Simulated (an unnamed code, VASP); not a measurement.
**BaH2 in VASP and in the unnamed code**

Contents of INCAR:

```
PREC = Accurate
ENCUT = 600
EDIFF = 1E-6
ISMEAR = 0
SIGMA = 0.02
LREAL = F
LASPH = T
NELM = 60
ALGO = Normal
ISIF = 3
LWAVE = F
LCHARG = F
GGA = PS
IBRION = 2
NSW = 100
EDIFFG = -0.005
```

Contents of KPOINTS:

```
regular mesh
0
Gamma
  6 6 6
```

Contents of POSCAR:

```
BaH2
1.0
    4.4620250523      0.0000000000      0.0000000000
   -2.2310125262      3.8642270477      0.0000000000
    0.0000000000      0.0000000000      6.0552925900
Ba H
2 4
Direct
    0.6666666700      0.3333333300      0.7500000000
    0.3333333300      0.6666666700      0.2500000000
    0.3333333300      0.6666666700      0.7500000000
    0.6666666700      0.3333333300      0.2500000000
    0.0000000000      0.0000000000      0.5000000000
    0.0000000000      0.0000000000      0.0000000000
```

Input for the unnamed code:

```yaml
crystal:
  lattice:
    - [4.4620250523, 0.0, 0.0]
    - [-2.2310125262, 3.8642270477, 0.0]
    - [0.0, 0.0, 6.05529259]
  atoms:
    - { symbol: Ba, position: [0.66666667, 0.33333333, 0.75] }
    - { symbol: Ba, position: [0.33333333, 0.66666667, 0.25] }
    - { symbol: H, position: [0.33333333, 0.66666667, 0.75] }
    - { symbol: H, position: [0.66666667, 0.33333333, 0.25] }
    - { symbol: H, position: [0.0, 0.0, 0.5] }
    - { symbol: H, position: [0.0, 0.0, 0.0] }
basis:
  ecutwfc: 420
kpoints:
  mp_grid: { grid: [6, 6, 6] }
hamiltonian:
  xc: pbesol
scf:
  occupations: { method: gaussian, width: 0.02 }
output:
  forces: true
  stress: true
  eigenvalues: true
relax:
  adjacent_minimum: "off"
  f_tol: 0.005
  max_steps: 80
  cell: { stress_tol: 0.05 }
```

Alike in both runs: task relaxation of cell and atoms; functional PBEsol; k mesh 6 × 6 × 6; occupations gaussian, width 0.02 eV; no spin polarisation.

|  | VASP | unnamed code |
| --- | --- | --- |
| version | VASP 6.6.1 | unnamed code |
| potentials or method | VASP PAW PBE potentials, release 64 (Ba_sv, H) | scalar-relativistic, plane waves, PAW |
| plane-wave cutoff (eV) | 600 | 420 |
| valence electrons in the cell | 24 | 24 |

VASP gave:

* gap on the k mesh at the Fermi level, each at its own relaxed structure (eV): 1.51
* relaxed volume (Å³/atom): 16.43
* relaxed length of the cell vector where the two differ most in proportion (Å): 5.857

Q: What did the unnamed code give for the same quantities?

A: gap on the k mesh at the Fermi level, each at its own relaxed structure (eV): 1.69; relaxed volume (Å³/atom): 16.08; relaxed length of the cell vector where the two differ most in proportion (Å): 5.796.

VASP's potentials were made for PBE, not for PBEsol.

Neither program's run includes spin-orbit coupling.

How long it took:

|  | VASP | unnamed code |
| --- | --- | --- |
| wall time | not given | 12 s |
| run on | 1 core | 2 threads |
| processor | Intel Xeon 8259CL | Arm Neoverse V1 |
| launch command | `mpirun -np 1 vasp_std > vasp.out` | `dft run input.yaml --threads 2 --pin off --max-ram 5120MiB --backend cpu --events-out ev --progress --plain --runs-dir out` |

Each run was timed once on a shared host, so it is rough. The unnamed code's time covers its whole relaxation, of 6 steps. The unnamed code was a development build.
